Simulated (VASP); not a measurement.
Set up this calculation in VASP 6.6.1, as the native input.

```
Task                   : single point
Functional             : PBE
Potentials or basis    : VASP PAW PBE potentials, release 64 (Sn_d, O)
Cutoff                 : 520 eV
k mesh                 : 6 × 6 × 6
Occupations            : gaussian, width 0.05 eV
Spin                   : no spin polarisation
Dipole correction      : no
Further INCAR settings : ALGO = Normal; EDIFF = 1e-07; NBANDS = 64
```

The structure of SnO2 lies in POSCAR:

```
SnO2
1.0
    0.0000000000      4.5220682583      4.5220682583
    4.5220682583      0.0000000000      4.5220682583
    4.5220682583      4.5220682583      0.0000000000
Sn O
4 8
Direct
    0.1643625195      0.1250000000      0.5856374805
    0.6250000000      0.1250000000      0.1250000000
    0.1250000000      0.6250000000      0.1250000000
    0.1250000000      0.1250000000      0.1250000000
    0.8910551956      0.8910551956      0.8910551956
    0.8910551956      0.3268344131      0.8910551956
    0.8910551956      0.8910551956      0.3268344131
    0.3268344131      0.8910551956      0.8910551956
    0.9231655869      0.3589448044      0.3589448044
    0.3589448044      0.3589448044      0.9231655869
    0.3589448044      0.9231655869      0.3589448044
    0.3589448044      0.3589448044      0.3589448044
```

This cell differs from its parent crystal: atom 1 (Sn) moved by -0.178 Å along [1 0 0] and +0.178 Å along [0 0 1].

These files were run (other wordings do the same):

INCAR

```
SYSTEM = SnO2
  PREC = Accurate
  ENCUT = 520
  EDIFF = 1E-7
  ISMEAR = 0
  SIGMA = 0.05
  LREAL = .False.
  LASPH = .True.
  NELM = 80
  ALGO = Normal
  ISIF = 2
  LWAVE = .False.
  LCHARG = .True.
  GGA = PE
  LELF = .True.
  LVHAR = .True.
  NBANDS = 64
```

KPOINTS

```
Automatic mesh
0
Gamma
  6 6 6
  0 0 0
```

Potentials or basis: VASP PAW PBE potentials, release 64 (Sn_d, O).

Command:

```sh
$ cat potpaw_PBE.64/Sn_d/POTCAR potpaw_PBE.64/O/POTCAR > POTCAR
$ mpirun -np 1 vasp_std > vasp.out
```

Results of the run:

* Pressure: 2.5 GPa
* Largest force: 7.219 eV/Å
* Band gap on the k mesh: 1.30 eV

Caveat: the cell differs from its parent crystal (atom 1 (Sn) moved by -0.178 Å along [1 0 0] and +0.178 Å along [0 0 1]); spin-orbit coupling is left out, which moves the levels of the heavy elements; forces of over 1 eV/Å act on the atoms, so gaps and moduli don't describe the material at rest.

It took 12 min on 1 thread of Oxide Virtual Turin-like Processor, on a shared host, peak memory 0.66 GiB.
